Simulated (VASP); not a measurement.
The system is Ca.

```
Ca
1.0
     0.00000    2.79420    2.79420
     2.79420    0.00000    2.79420
     2.79420    2.79420    0.00000
Ca
1
Cartesian
  0.0000 0.0000 0.0000
```

- Program: VASP 6.6.1
- Task: relaxation of volume and atoms at fixed shape
- Functional: PBEsol
- Potentials or basis: VASP PAW PBE potentials, release 64 (Ca_sv)
- Cutoff: 500 eV
- k mesh: 8 × 8 × 8
- Occupations: methfessel-paxton, width 0.02 eV
- Spin: no spin polarisation

At the start: pressure -1.2 GPa; volume 43.63 Å³/atom.

Q: How do energy, volume and symmetry change on relaxing?

A: Over 3 steps the energy falls by 12.5 meV/atom and the volume is 40.58 Å³/atom (-7.0 %); space group Fm-3m (No. 225, to 0.1 Å) before and after.

The path:
| step | energy change (eV) | largest force (eV/Å) | pressure (GPa) | volume (Å³) |
| --- | --- | --- | --- | --- |
| 1 | 0.0000 | 0.0000 | -1.22 | 43.63 |
| 2 | -0.0109 | 0.0000 | -0.46 | 41.57 |
| 3 | -0.0125 | 0.0000 | -0.03 | 40.58 |

Final structure:
```
CELL_PARAMETERS angstrom
0.00000 2.72757 2.72757
2.72757 0.00000 2.72757
2.72757 2.72757 0.00000
ATOMIC_POSITIONS crystal
Ca 0.00000 0.00000 0.00000
```

Caveat: the PAW data sets were made with another functional, which shifts forces and pressure a little.

Timing: the PBEsol cell relaxation behind this took 37 s (wall time) on one MPI rank of Intel Xeon 8481C. Command: `mpirun -np 1 vasp_std > vasp.out`. The host was shared with other jobs.
